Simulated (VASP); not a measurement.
# ScS6: single point with PBE

The system is ScS6.

```
CELL_PARAMETERS angstrom
0.00000 5.13060 5.13060
5.13060 0.00000 5.13060
5.13060 5.13060 0.00000
ATOMIC_POSITIONS crystal
Sc 0.00000 0.00000 0.00000
S 0.75000 0.25000 0.25000
S 0.25000 0.75000 0.75000
S 0.25000 0.75000 0.25000
S 0.75000 0.25000 0.75000
S 0.25000 0.25000 0.75000
S 0.75000 0.75000 0.25000
```

This cell differs from its parent crystal: atoms taken out.

* Program: VASP 6.6.1
* Task: single point
* Functional: PBE
* Potentials or basis: VASP PAW PBE potentials, release 64 (Sc_sv, S)
* Cutoff: 520 eV
* k mesh: 4 × 4 × 4
* Occupations: gaussian, width 0.1 eV
* Spin: no spin polarisation
* Dipole correction: no
* Further INCAR settings: ALGO = Normal; EDIFF = 1e-07; NBANDS = 32

The pressure is -5.0 GPa and the band gap on the k mesh is zero (an odd number of electrons rules out a gap without spin polarisation).

Levels at points of the mesh, in eV from the Fermi level:
```tsv
k point	band 19	band 20	band 21	band 22	band 23	band 24	band 25	band 26	band 27	band 28
(0.00, 0.00, 0.00)	-0.80	-0.14	-0.14	-0.14	0.46	0.46	0.46	0.68	0.68	0.68
(0.50, 0.00, 0.00)	-1.14	-0.89	-0.57	-0.57	0.19	0.22	0.22	0.28	0.43	0.43
(0.50, 0.50, 0.00)	-0.82	-0.81	-0.62	-0.62	-0.40	-0.40	-0.34	0.27	0.27	0.67
```

Wall time 58 s on 1 thread of Intel(R) Xeon(R) 6975P-C (Granite Rapids), on a shared host, peak memory 0.42 GiB.

Caveat: the cell differs from its parent crystal (atoms taken out); the cell stands under tension; an odd number of electrons without spin polarisation forces a metal; a magnetic or distorted state may lie lower.
